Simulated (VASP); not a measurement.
# Mg2ZnO3 (P-3m1) in VASP: single point with r2SCAN

Aim: the single point of Mg2ZnO3 with r2SCAN.

Everything below comes from runs of VASP 6.6.1. Logs are shortened: lines on timing, memory, paths and dates and some standing lists are left out, and cuts for length are marked.

## 1. The cell of the first run

Symmetry: P-3m1, No. 164, trigonal system. The conventional cell has a = 2.991 Å, b = 2.991 Å, c = 7.306 Å, α = 90.00°, β = 90.00°, γ = 120.00°. Mg (site symmetry 3m) has 6 O at 2.10 to 2.11 Å within 2.8 Å. Within 2.8 Å of Zn (site symmetry -3m) lie 6 O at 2.13 Å. O (site symmetry 3m) has 3 Mg at 2.10 Å and 3 Zn at 2.13 Å within 2.8 Å. Within 2.8 Å of O (site symmetry -3m) lie 6 Mg at 2.11 Å.

## 2. Single point, r2SCAN

POSCAR reads:

```
Mg2ZnO3
1.0
    2.9912043482      0.0000000000      0.0000000000
   -1.4956021741      2.5904589534      0.0000000000
    0.0000000000      0.0000000000      7.3061051300
Mg Zn O
2 1 3
Direct
    0.3333333333      0.6666666667      0.6659208989
    0.6666666667      0.3333333333      0.3340791011
    0.0000000000      0.0000000000      0.0000000000
    0.3333333333      0.6666666667      0.1717360259
    0.6666666667      0.3333333333      0.8282639741
    0.0000000000      0.0000000000      0.5000000000
```

INCAR.step1 reads:

```
ALGO     = Normal         # electronic algorithm
EDIFF    = 1E-5           # SCF threshold, eV
ENCUT    = 920            # plane-wave cutoff, eV
GGA      = PE             # functional
GGA_COMPAT= False        
ISMEAR   = -1             # smearing method
LASPH    = True           # aspherical terms in the spheres
LCHARG   = False          # write CHGCAR
LREAL    = False          # projectors in reciprocal space
LWAVE    = True           # write WAVECAR
NBANDS   = 34             # bands
NELM     = 120            # most SCF steps
PREC     = Accurate       # precision mode
SIGMA    = 0.02           # smearing width, eV
```

INCAR.step2 reads:

```
ALGO     = Normal         # electronic algorithm
EDIFF    = 1E-6           # SCF threshold, eV
ENCUT    = 920            # plane-wave cutoff, eV
GGA_COMPAT= False        
ISIF     = 2              # what is computed and relaxed
ISMEAR   = -1             # smearing method
ISTART   = 1            
LASPH    = True           # aspherical terms in the spheres
LCHARG   = False          # write CHGCAR
LMIXTAU  = True         
LREAL    = False          # projectors in reciprocal space
LWAVE    = False          # write WAVECAR
METAGGA  = R2SCAN         # meta-GGA
NBANDS   = 34             # bands
NELM     = 120            # most SCF steps
PREC     = Accurate       # precision mode
SIGMA    = 0.02           # smearing width, eV
```

KPOINTS reads:

```
k-points
0
Gamma
  12 12 4
```

Potentials or basis: VASP PAW PBE potentials, release 64 (Mg_sv, Zn, O).

Started as:

```bash
> cat potpaw_PBE.64/Mg_sv/POTCAR potpaw_PBE.64/Zn/POTCAR potpaw_PBE.64/O/POTCAR > POTCAR
> cp INCAR.step1 INCAR
> mpirun -np 1 vasp_std > vasp.out
> cp INCAR.step2 INCAR
> mpirun -np 1 vasp_std > vasp.out
```

OUTCAR:

```text
EDIFF = 1E-6
   ENCUT = 920
   ISIF = 2
   ISMEAR = -1
   ISTART = 1
   LASPH = True
   LREAL = False
   METAGGA = R2SCAN
   NELM = 120
   PREC = Accurate

 ion  position               nearest neighbor table
   1  0.333  0.667  0.666-   5 2.10   5 2.10   5 2.10   6 2.11   6 2.11   6 2.11
   2  0.667  0.333  0.334-   4 2.10   4 2.10   4 2.10   6 2.11   6 2.11   6 2.11
   3  0.000  0.000  0.000-   4 2.13   5 2.13   4 2.13   5 2.13   5 2.13   4 2.13
   4  0.333  0.667  0.172-   2 2.10   2 2.10   2 2.10   3 2.13   3 2.13   3 2.13
   5  0.667  0.333  0.828-   1 2.10   1 2.10   1 2.10   3 2.13   3 2.13   3 2.13
   6  0.000  0.000  0.500-   1 2.11   2 2.11   1 2.11   2 2.11   2 2.11   1 2.11

  LATTYP: Found a hexagonal cell.
 ALAT       =     2.9912043482
 C/A-ratio  =     2.4425295899

  Lattice vectors:

 A1 = (   2.9912043482,   0.0000000000,   0.0000000000)
 A2 = (  -1.4956021741,   2.5904589534,   0.0000000000)
 A3 = (   0.0000000000,   0.0000000000,   7.3061051300)

Analysis of symmetry for initial positions (statically):
=====================================================================
 Subroutine PRICEL returns:
 Original cell was already a primitive cell.

 Routine SETGRP: Setting up the symmetry group for a
 hexagonal supercell.

 Subroutine GETGRP returns: Found 12 space group operations
 (whereof 12 operations were pure point group operations)
 out of a pool of 24 trial point group operations.

The static configuration has the point symmetry D_3d.

Analysis of symmetry for dynamics (positions and initial velocities):
=====================================================================
 Subroutine PRICEL returns:
 Original cell was already a primitive cell.

 Routine SETGRP: Setting up the symmetry group for a
 hexagonal supercell.

 Subroutine GETGRP returns: Found 12 space group operations
 (whereof 12 operations were pure point group operations)
 out of a pool of 24 trial point group operations.

The dynamic configuration has the point symmetry D_3d.

 Subroutine INISYM returns: Found 12 space group operations
 (whereof 12 operations are pure point group operations),
 and found     1 'primitive' translations

----------------------------------------------------------------------------------------

                                     Primitive cell

  volume of cell :      56.6120
[... 92 lines left out ...]
   LNONCOLLINEAR =      F non collinear calculations
   LSORBIT =      F    spin-orbit coupling
   LASPH  =      T    aspherical Exc in radial PAW
   ENCUT  =  920.0 eV  67.62 Ry    8.22 a.u.   7.40  7.40 18.07*2*pi/ulx,y,z
   NELM   =    120;   NELMIN=  2; NELMDL=  0     # of ELM steps
   EDIFF  = 0.1E-05   stopping-criterion for ELM
   LREAL  =      F    real-space projection
   EDIFFG = 0.1E-04   stopping-criterion for IOM
   NSW    =      0    number of steps for IOM
   IBRION =     -1    ionic relax: 0-MD 1-quasi-New 2-CG
   NFREE  =      0    steps in history (QN), initial steepest desc. (CG)
   ISIF   =      2    stress and relaxation
   ISYM   =      2    0-nonsym 1-usesym 2-fastsym
   POTIM  = 0.5000    time-step for ionic-motion
   TEBEG  =    0.0;   TEEND  =   0.0 temperature during run
   PSTRESS=    0.0 pullay stress
   NELECT =      50.0000    total number of electrons
   NUPDOWN=      -1.0000    fix difference up-down
   EMIN   =  10.00;   EMAX   =-10.00  energy-range for DOS
   EFERMI =   0.00;   METHOD = LEGACY
   ISMEAR =    -1;   SIGMA  =   0.02  broadening in eV -4-tet -1-fermi 0-gaus
   EFERMI_NEDOS =   21; number of points for ismear=-14 and -15
   IALGO  =     38    algorithm
   IMIX   =      4    mixing-type and parameters
     AMIX     =   0.40;   BMIX     =  1.00
     AMIX_MAG =   1.60;   BMIX_MAG =  1.00
  volume/ion in A,a.u.               =       9.44        63.67
  Fermi-wavevector in a.u.,A,eV,Ry     =   1.570707  2.968206 33.567225  2.467121
  Thomas-Fermi vector in A             =   2.672400
   LORBIT       =      0    0 simple, 1 ext, 2 COOP (PROOUT), +10 PAW based schemes
   METAGGA = R2SCAN    functional components
   LHFCALC =     F    Hartree Fock is set to
   AEXX    =    0.0000 exact exchange contribution
   IVDW    =     0    specifies the selected vdW correction
   LEPSILON=     F    determine dielectric tensor
   LRPA    =     F    only Hartree local field effects (RPA)
 non-spin polarized calculation
  energy-cutoff  :      920.00
  volume of cell :       56.61
 maximum number of plane-waves:      3619
 NGX is ok and might be reduce to    30

 number of electron      49.9999998 magnetization

 Free energy of the ion-electron system (eV)
  ---------------------------------------------------
  ext. energy  EPLUGINS =         0.00000000
  ---------------------------------------------------
  free energy    TOTEN  =       -50.27620833 eV

  energy without entropy =      -50.27620833  energy(sigma->0) =      -50.27620833

 E-fermi :   3.2714     XC(G=0): -12.4311

 val. band max:        2.6024921806   @ k =   0.0000   0.0000   0.5000
 cond. band min:       6.4972291815   @ k =   0.0000   0.0000   0.0000
 fundamental gap:      3.8947370009
 Fermi energy:         3.2714356958

 k-point     1 :       0.0000    0.0000    0.0000
  band No.  band energies     occupation
      1     -72.8041      2.00000
      2     -72.7999      2.00000
      3     -37.9595      2.00000
      4     -37.9173      2.00000
      5     -37.8983      2.00000
      6     -37.8983      2.00000
[... 877 lines left out ...]
     33      18.4316      0.00000
     34      18.6724      0.00000

 [... further k-points ...]
[... 5 lines left out ...]
  --------------------------------------------------------------------------------------
  -------------------------------------------------------------------------------------
  Total        0.3423273      0.3423273      0.3067938      0.0000000      0.0000000      0.0000000
  in kB        9.6882064      9.6882064      8.6825719      0.0000000      0.0000000      0.0000000
  external PRESSURE =       9.3529949 kB  Pullay stress =       0.0000000 kB

 VOLUME and BASIS-vectors are now :
 -----------------------------------------------------------------------------
  energy-cutoff  :      920.00
  volume of cell :       56.61
      direct lattice vectors                 reciprocal lattice vectors
     2.991204348  0.000000000  0.000000000     0.334313502  0.193015990  0.000000000
    -1.495602174  2.590458953  0.000000000     0.000000000  0.386031980  0.000000000
     0.000000000  0.000000000  7.306105130     0.000000000  0.000000000  0.136871833

 POSITION                                       TOTAL-FORCE (eV/Angst)
 -----------------------------------------------------------------------------------
     -0.00000      1.72697      4.86529         0.000000     -0.000000      0.030200
      1.49560      0.86349      2.44082        -0.000000      0.000000     -0.030200
      0.00000      0.00000      0.00000        -0.000000      0.000000      0.000000
     -0.00000      1.72697      1.25472        -0.000000     -0.000000      0.040603
      1.49560      0.86349      6.05138        -0.000000      0.000000     -0.040603
      0.00000      0.00000      3.65305        -0.000000      0.000000      0.000000
 -----------------------------------------------------------------------------------
    total drift:                               -0.000000      0.000000      0.000000

  FREE ENERGIE OF THE ION-ELECTRON SYSTEM (eV)
  ---------------------------------------------------
  free  energy   TOTEN  =       -50.2762083268 eV

  energy  without entropy=      -50.2762083268  energy(sigma->0) =      -50.27620833
```

OUTCAR.step1:

```text
EDIFF = 1E-5
   ENCUT = 920
   GGA = PE
   ISMEAR = -1
   LASPH = True
   LREAL = False
[... 1124 lines left out ...]
     -0.00000      1.72697      1.25472        -0.000000      0.000000      0.159604
      1.49560      0.86349      6.05138         0.000000     -0.000000     -0.159604
      0.00000      0.00000      3.65305        -0.000000      0.000000      0.000000
 -----------------------------------------------------------------------------------
    total drift:                               -0.000000      0.000000      0.000000

  FREE ENERGIE OF THE ION-ELECTRON SYSTEM (eV)
  ---------------------------------------------------
  free  energy   TOTEN  =       -32.3621687832 eV

  energy  without entropy=      -32.3621687832  energy(sigma->0) =      -32.36216878
```

OSZICAR.step1:

```text
N       E                     dE             d eps       ncg     rms          rms(c)
DAV:   1     0.754583376515E+03    0.75458E+03   -0.40460E+04  4860   0.291E+03
DAV:   2     0.486468857040E+02   -0.70594E+03   -0.67121E+03  4780   0.715E+02
DAV:   3    -0.311397627759E+02   -0.79787E+02   -0.78699E+02  6778   0.208E+02
DAV:   4    -0.368721039762E+02   -0.57323E+01   -0.56629E+01  6326   0.462E+01
DAV:   5    -0.373537128914E+02   -0.48161E+00   -0.48127E+00  6100   0.843E+00    0.153E+01
DAV:   6    -0.323277082451E+02    0.50260E+01   -0.12892E+01  6518   0.486E+01    0.775E+00
DAV:   7    -0.324132000770E+02   -0.85492E-01   -0.22247E+00  5532   0.104E+01    0.468E+00
DAV:   8    -0.323847922043E+02    0.28408E-01   -0.33825E-01  5928   0.469E+00    0.107E+00
DAV:   9    -0.323612618618E+02    0.23530E-01   -0.58776E-02  6408   0.331E+00    0.256E-01
DAV:  10    -0.323620532816E+02   -0.79142E-03   -0.19495E-02  5838   0.799E-01    0.105E-01
DAV:  11    -0.323621144851E+02   -0.61203E-04   -0.62199E-04  6104   0.226E-01    0.399E-02
DAV:  12    -0.323621702656E+02   -0.55781E-04   -0.10334E-04  5504   0.119E-01    0.145E-02
DAV:  13    -0.323621687832E+02    0.14824E-05   -0.15764E-05  3704   0.766E-02
   1 F= -.32362169E+02 E0= -.32362169E+02  d E =-.119845E-14
```

It took 14 min on 1 thread of Intel Xeon Platinum 8559C (Emerald Rapids), shared host; peak memory 0.45 GiB.

Results:

```yaml
Free_energy: -50.2762 eV
Pressure: 0.9 GPa
Largest_force: 0.041 eV/Å
Band_gap_on_the_k_mesh: 3.89 eV (least direct gap 3.98 eV)
```

Forces in eV/Å, atoms in the order of the input:
```
Mg   0.000  0.000  0.030
Mg   0.000  0.000 -0.030
Zn   0.000  0.000  0.000
O    0.000  0.000  0.041
O    0.000  0.000 -0.041
O    0.000  0.000  0.000
```

Stress tensor (GPa, compression positive):
```
0.97 0.00 0.00
0.00 0.97 0.00
0.00 0.00 0.87
```

Levels at points of the mesh, in eV from the valence-band top:
```tsv
k point	band 23	band 24	band 25	band 26	band 27	band 28
(0.00, 0.00, 0.00)	-0.55	-0.08	-0.08	3.89	7.36	7.72
(0.50, 0.00, 0.00)	-1.33	-0.71	-0.36	7.62	8.46	9.71
(0.00, 0.00, 0.50)	-0.83	0.00	0.00	4.91	6.33	7.89
(0.50, 0.00, 0.50)	-1.49	-0.29	-0.26	7.70	7.83	10.13
```

Caveat: the PAW data sets were made with another functional, which shifts forces and pressure a little. A k mesh can miss the band edges.
